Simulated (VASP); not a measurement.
Write the native input for VASP 6.6.1 that does the following.

```
Task                   : single point
Functional             : PBE
Potentials or basis    : VASP PAW PBE potentials, release 64 (Tb)
Cutoff                 : 600 eV
k mesh                 : 4 × 4 × 3
Occupations            : methfessel-paxton, width 0.2 eV
Spin                   : collinear spin, ferromagnetic start
Starting moments       : [7.16, 7.16] μB
Hubbard terms          : Tb f U = 6.0 eV
Dipole correction      : no
Further INCAR settings : ALGO = Normal; EDIFF = 1e-06; NBANDS = 30
```

The structure of Tb lies in POSCAR:

```
Tb
1.0
    3.6200000000      0.0000000000      0.0000000000
   -1.8100000000      3.1350119620      0.0000000000
    0.0000000000      0.0000000000      5.7200000000
Tb
2
Direct
    0.3333333333      0.6666666667      0.2500000000
    0.6666666667      0.3333333333      0.7500000000
```

One way to write it, as run:

INCAR

```
PREC     = Accurate       # precision mode
ENCUT    = 600            # plane-wave cutoff, eV
EDIFF    = 1E-6           # SCF threshold, eV
ISMEAR   = 1              # smearing method
SIGMA    = 0.2            # smearing width, eV
LREAL    = False          # projectors in reciprocal space
LASPH    = True           # aspherical terms in the spheres
NELM     = 200            # most SCF steps
ALGO     = Normal         # electronic algorithm
ISIF     = 2              # what is computed and relaxed
LWAVE    = False          # write WAVECAR
LCHARG   = False          # write CHGCAR
ISPIN    = 2              # spin polarisation
MAGMOM   = 7.16 7.16      # initial moments
LORBIT   = 11             # projections on sites
LMAXMIX  = 6              # l up to which the mixer works
LDAU     = True           # DFT+U
LDAUTYPE = 2            
LDAUL    = 3              # shell
LDAUU    = 6              # U, eV
LDAUJ    = 0            
LDAUPRINT= 1            
GGA      = PE             # functional
NBANDS   = 30             # bands
GGA_COMPAT= False
```

KPOINTS

```
regular mesh
0
Gamma
  4 4 3
```

Potentials or basis: VASP PAW PBE potentials, release 64 (Tb).

Run with:

```console
$ cat potpaw_PBE.64/Tb/POTCAR > POTCAR
$ mpirun -np 1 vasp_std > vasp.out
```

It gave:

```yaml
Pressure: 1.3 GPa
Net_moment: 13.63 μB per cell
Site_moments: Tb +6.17 μB
Valence_electrons_inside_the_program's_atomic_spheres: Tb 16.21
```

Caveat: the k points lie up to 0.50 Å⁻¹ apart; the magnetic or orbital state may not be the lowest.

It took 11 min on 1 thread of Intel(R) Xeon(R) Processor (Emerald Rapids), with other jobs on the host, peak memory 0.25 GiB.
